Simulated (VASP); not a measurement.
# SnSe (I4/mmm) in VASP: single point with PBEsol

Aim: the single point of SnSe with PBEsol.

All numbers are computed with VASP 6.6.1; they aren't measurements. Logs are shortened: lines on timing, memory, paths and dates and some standing lists are left out, and cuts for length are marked.

### 1 The cell of the first run

The structure is tetragonal, space group I4/mmm (No. 139). The conventional cell has a = 4.257 Å, b = 4.257 Å, c = 6.140 Å, α = 90.00°, β = 90.00°, γ = 90.00°. Sn (site symmetry 4/mmm) has 6 Se at 3.01 to 3.07 Å within 4.0 Å. Se (site symmetry 4/mmm) has 6 Sn at 3.01 to 3.07 Å within 4.0 Å.

### 2 Single point, PBEsol (zz strain of +2 %)

Input file INCAR:

```
ALGO = Normal
EDIFF = 1E-6
ENCUT = 500
GGA = PS
GGA_COMPAT = F
ISIF = 2
ISMEAR = -1
LASPH = T
LCHARG = F
LREAL = F
LWAVE = F
NBANDS = 17
NELM = 120
PREC = Accurate
SIGMA = 0.01
```

Input file KPOINTS:

```
k-points
0
Gamma
  7 7 7
```

Input file POSCAR:

```
SnSe
1.0
    0.0000000000      3.0100000000      3.0702000000
    3.0100000000      0.0000000000      3.0702000000
    3.0100000000      3.0100000000      0.0000000000
Sn Se
1 1
Direct
    0.0000000000      0.0000000000      0.0000000000
    0.5000000000      0.5000000000      0.5000000000
```

Potentials or basis: VASP PAW PBE potentials, release 64 (Sn_d, Se).

Run with:

```sh
> cat potpaw_PBE.64/Sn_d/POTCAR potpaw_PBE.64/Se/POTCAR > POTCAR
> mpirun -np 1 vasp_std > vasp.out
```

OUTCAR:

```text
EDIFF = 1E-6
   ENCUT = 500
   GGA = PS
   ISIF = 2
   ISMEAR = -1
   LASPH = T
   LREAL = F
   NELM = 120
   PREC = Accurate

 ion  position               nearest neighbor table
   1  0.000  0.000  0.000-   2 3.01   2 3.01   2 3.01   2 3.01   2 3.07   2 3.07
   2  0.500  0.500  0.500-   1 3.01   1 3.01   1 3.01   1 3.01   1 3.07   1 3.07

  LATTYP: Found a body centered tetragonal cell.
 ALAT       =     4.2567828227
 C/A-ratio  =     1.4424978336

  Lattice vectors:

 A1 = (  -3.0100000000,   0.0000000000,   3.0702000000)
 A2 = (   3.0100000000,   0.0000000000,   3.0702000000)
 A3 = (   0.0000000000,   3.0100000000,  -3.0702000000)

Analysis of symmetry for initial positions (statically):
=====================================================================
 Subroutine PRICEL returns:
 Original cell was already a primitive cell.

 Routine SETGRP: Setting up the symmetry group for a
 body centered tetragonal supercell.

 Subroutine GETGRP returns: Found 16 space group operations
 (whereof 16 operations were pure point group operations)
 out of a pool of 16 trial point group operations.

The static configuration has the point symmetry D_4h.

Analysis of symmetry for dynamics (positions and initial velocities):
=====================================================================
 Subroutine PRICEL returns:
 Original cell was already a primitive cell.

 Routine SETGRP: Setting up the symmetry group for a
 body centered tetragonal supercell.

 Subroutine GETGRP returns: Found 16 space group operations
 (whereof 16 operations were pure point group operations)
 out of a pool of 16 trial point group operations.

The dynamic configuration has the point symmetry D_4h.

 Subroutine INISYM returns: Found 16 space group operations
 (whereof 16 operations are pure point group operations),
 and found     1 'primitive' translations

----------------------------------------------------------------------------------------

                                     Primitive cell

  volume of cell :      55.6326

  direct lattice vectors                    reciprocal lattice vectors
     0.000000000  3.010000000  3.070200000    -0.166112957  0.166112957  0.162855840
     3.010000000  0.000000000  3.070200000     0.166112957 -0.166112957  0.162855840
     3.010000000  3.010000000  0.000000000     0.166112957  0.166112957 -0.162855840

  length of vectors
     4.299561378  4.299561378  4.256782823     0.285847955  0.285847955  0.285847955

  position of ions in fractional coordinates (direct lattice)
     0.000000000  0.000000000  0.000000000
     0.500000000  0.500000000  0.500000000

  ion indices of the primitive-cell ions
   primitive index   ion index
                 1           1
                 2           2

----------------------------------------------------------------------------------------

 KPOINTS: k-points

Automatic generation of k-mesh.
 Grid dimensions read from file:
 generate k-points for:    7    7    7

 Generating k-lattice:

  Cartesian coordinates                     Fractional coordinates (reciprocal lattice)
    -0.023730422  0.023730422  0.023265120     0.142857143 -0.000000000  0.000000000
     0.023730422 -0.023730422  0.023265120    -0.000000000  0.142857143  0.000000000
     0.023730422  0.023730422 -0.023265120     0.000000000  0.000000000  0.142857143

  Length of vectors
     0.040835422  0.040835422  0.040835422

  Shift w.r.t. Gamma in fractional coordinates (k-lattice)
     0.000000000  0.000000000  0.000000000

 Subroutine IBZKPT returns following result:
 ===========================================

 Found     40 irreducible k-points:

 Following reciprocal coordinates:
            Coordinates               Weight
  0.000000  0.000000  0.000000      1.000000
  0.142857  0.000000  0.000000      8.000000
  0.285714 -0.000000  0.000000      8.000000
  0.428571 -0.000000  0.000000      8.000000
  0.142857  0.142857  0.000000      2.000000
  0.285714  0.142857  0.000000      8.000000
[... 16 lines left out ...]
  0.428571  0.285714  0.142857      8.000000
 -0.428571  0.285714  0.142857     16.000000
 [... further k-points ...]
   k-points           NKPTS =     40   k-points in BZ     NKDIM =     40   number of bands    NBANDS=     17
   number of dos      NEDOS =    301   number of ions     NIONS =      2
   total plane-waves  NPLWV =  32768
   dimension x,y,z NGX =    32 NGY =   32 NGZ =   32
   dimension x,y,z NGXF=    64 NGYF=   64 NGZF=   64
   ions per type =               1   1
   NGX,Y,Z   is equivalent  to a cutoff of  12.37, 12.37, 12.50 a.u.
   NGXF,Y,Z  is equivalent  to a cutoff of  24.75, 24.75, 24.99 a.u.
 SYSTEM =  unknown system
   PREC   = accura    normal or accurate (medium, high low for compatibility)
   ISTART =      0    job   : 0-new  1-cont  2-samecut
   ICHARG =      2    charge: 1-file 2-atom 10-const
   ISPIN  =      1    spin polarized calculation?
   LNONCOLLINEAR =      F non collinear calculations
   LSORBIT =      F    spin-orbit coupling
   LASPH  =      T    aspherical Exc in radial PAW
   ENCUT  =  500.0 eV  36.75 Ry    6.06 a.u.   7.84  7.84  7.76*2*pi/ulx,y,z
   NELM   =    120;   NELMIN=  2; NELMDL= -5     # of ELM steps
   EDIFF  = 0.1E-05   stopping-criterion for ELM
   LREAL  =      F    real-space projection
   EDIFFG = 0.1E-04   stopping-criterion for IOM
   NSW    =      0    number of steps for IOM
   IBRION =     -1    ionic relax: 0-MD 1-quasi-New 2-CG
   NFREE  =      0    steps in history (QN), initial steepest desc. (CG)
   ISIF   =      2    stress and relaxation
   ISYM   =      2    0-nonsym 1-usesym 2-fastsym
   POTIM  = 0.5000    time-step for ionic-motion
   TEBEG  =    0.0;   TEEND  =   0.0 temperature during run
   PSTRESS=    0.0 pullay stress
   NELECT =      20.0000    total number of electrons
   NUPDOWN=      -1.0000    fix difference up-down
   EMIN   =  10.00;   EMAX   =-10.00  energy-range for DOS
   EFERMI =   0.00;   METHOD = LEGACY
   ISMEAR =    -1;   SIGMA  =   0.01  broadening in eV -4-tet -1-fermi 0-gaus
   EFERMI_NEDOS =   21; number of points for ismear=-14 and -15
   IALGO  =     38    algorithm
   IMIX   =      4    mixing-type and parameters
     AMIX     =   0.40;   BMIX     =  1.00
     AMIX_MAG =   1.60;   BMIX_MAG =  1.00
  volume/ion in A,a.u.               =      27.82       187.71
  Fermi-wavevector in a.u.,A,eV,Ry     =   1.164059  2.199752 18.436344  1.355033
  Thomas-Fermi vector in A             =   2.300601
   LORBIT       =      0    0 simple, 1 ext, 2 COOP (PROOUT), +10 PAW based schemes
   GGA     = PS    functional components
   LHFCALC =     F    Hartree Fock is set to
   AEXX    =    0.0000 exact exchange contribution
   IVDW    =     0    specifies the selected vdW correction
   LEPSILON=     F    determine dielectric tensor
   LRPA    =     F    only Hartree local field effects (RPA)
 non-spin polarized calculation
  energy-cutoff  :      500.00
  volume of cell :       55.63
 maximum number of plane-waves:      1423
   NGX = 15   NGY = 15   NGZ = 15

 number of electron      19.9999999 magnetization

 Free energy of the ion-electron system (eV)
  ---------------------------------------------------
  ext. energy  EPLUGINS =         0.00000000
  ---------------------------------------------------
  free energy    TOTEN  =        -8.95390051 eV

  energy without entropy =       -8.95390051  energy(sigma->0) =       -8.95390051

 E-fermi :   5.4363     XC(G=0):  -9.6867

 val. band max:        5.1642029447   @ k =  -0.2857   0.1429   0.0000
 cond. band min:       5.8344274948   @ k =  -0.2857   0.0000   0.1429
 fundamental gap:      0.6702245501
 Fermi energy:         5.4363196895

 k-point     1 :       0.0000    0.0000    0.0000
  band No.  band energies     occupation
      1     -16.2705      2.00000
      2     -16.2691      2.00000
      3     -16.2691      2.00000
      4     -16.2630      2.00000
      5     -16.2610      2.00000
      6      -8.5207      2.00000
[... 9 lines left out ...]
     16      11.1014      0.00000
     17      13.1216      0.00000

 k-point     2 :       0.1429    0.0000    0.0000
  band No.  band energies     occupation
      1     -16.2713      2.00000
      2     -16.2682      2.00000
      3     -16.2679      2.00000
      4     -16.2616      2.00000
      5     -16.2614      2.00000
      6      -8.3836      2.00000
[... 9 lines left out ...]
     16      11.5525      0.00000
     17      14.3261      0.00000

 k-point     3 :       0.2857   -0.0000    0.0000
  band No.  band energies     occupation
      1     -16.2739      2.00000
      2     -16.2684      2.00000
      3     -16.2667      2.00000
      4     -16.2596      2.00000
      5     -16.2567      2.00000
      6      -8.0308      2.00000
[... 9 lines left out ...]
     16      12.7376      0.00000
     17      16.5914      0.00000

 k-point     4 :       0.4286   -0.0000    0.0000
  band No.  band energies     occupation
      1     -16.2762      2.00000
      2     -16.2705      2.00000
      3     -16.2657      2.00000
      4     -16.2563      2.00000
      5     -16.2526      2.00000
      6      -7.6812      2.00000
[... 9 lines left out ...]
     16      14.6108      0.00000
     17      15.7389      0.00000
[... 343 lines left out ...]
      1     -16.2730      2.00000
      2     -16.2674      2.00000
      3     -16.2668      2.00000
      4     -16.2603      2.00000
      5     -16.2601      2.00000
      6      -8.1760      2.00000
[... 9 lines left out ...]
     16      13.1373      0.00000
     17      14.3130      0.00000

 k-point    23 :       0.4286    0.2857    0.1429
  band No.  band energies     occupation
      1     -16.2808      2.00000
      2     -16.2642      2.00000
      3     -16.2632      2.00000
      4     -16.2594      2.00000
      5     -16.2569      2.00000
      6      -7.7845      2.00000
[... 9 lines left out ...]
     16      15.0279      0.00000
     17      15.4372      0.00000

 k-point    24 :      -0.4286    0.2857    0.1429
  band No.  band energies     occupation
      1     -16.2816      2.00000
      2     -16.2659      2.00000
      3     -16.2610      2.00000
      4     -16.2582      2.00000
      5     -16.2557      2.00000
      6      -7.5081      2.00000
[... 9 lines left out ...]
     16      15.2071      0.00000
     17      16.7059      0.00000

 [... further k-points ...]

------------------------ aborting loop because EDIFF is reached ----------------------------------------

  FORCE on cell =-STRESS in cart. coord.  units (eV):
  Direction    XX          YY          ZZ          XY          YZ          ZX
  --------------------------------------------------------------------------------------
  -------------------------------------------------------------------------------------
  Total       -0.7220458     -0.7220458     -1.4069141      0.0000000      0.0000000      0.0000000
  in kB      -20.7943650    -20.7943650    -40.5180486      0.0000000      0.0000000      0.0000000
  external PRESSURE =     -27.3689262 kB  Pullay stress =       0.0000000 kB

 VOLUME and BASIS-vectors are now :
 -----------------------------------------------------------------------------
  energy-cutoff  :      500.00
  volume of cell :       55.63
      direct lattice vectors                 reciprocal lattice vectors
     0.000000000  3.010000000  3.070200000    -0.166112957  0.166112957  0.162855840
     3.010000000  0.000000000  3.070200000     0.166112957 -0.166112957  0.162855840
     3.010000000  3.010000000  0.000000000     0.166112957  0.166112957 -0.162855840

 POSITION                                       TOTAL-FORCE (eV/Angst)
 -----------------------------------------------------------------------------------
      0.00000      0.00000      0.00000         0.000000     -0.000000      0.000000
      3.01000      3.01000      3.07020        -0.000000      0.000000     -0.000000
 -----------------------------------------------------------------------------------
    total drift:                                0.000000     -0.000000     -0.000000

  FREE ENERGIE OF THE ION-ELECTRON SYSTEM (eV)
  ---------------------------------------------------
  free  energy   TOTEN  =        -8.9539005121 eV

  energy  without entropy=       -8.9539005121  energy(sigma->0) =       -8.95390051
```

It took 40 s on 1 thread of Intel Xeon 8259CL, shared host; peak memory 0.19 GiB.

What came out:

| Property | Result |
| --- | --- |
| Free energy | -8.9539 eV |
| Pressure | -2.7 GPa |
| Band gap on the k mesh | 0.67 eV (least direct gap 0.70 eV) |

Caveat: the cell differs from its parent crystal (zz strain of +2 %); semilocal functionals underestimate gaps, and a narrow one can read as zero; the PAW data sets were made with another functional, which shifts forces and pressure a little; spin-orbit coupling is left out, which moves the levels of the heavy elements. A k mesh can miss the band edges.
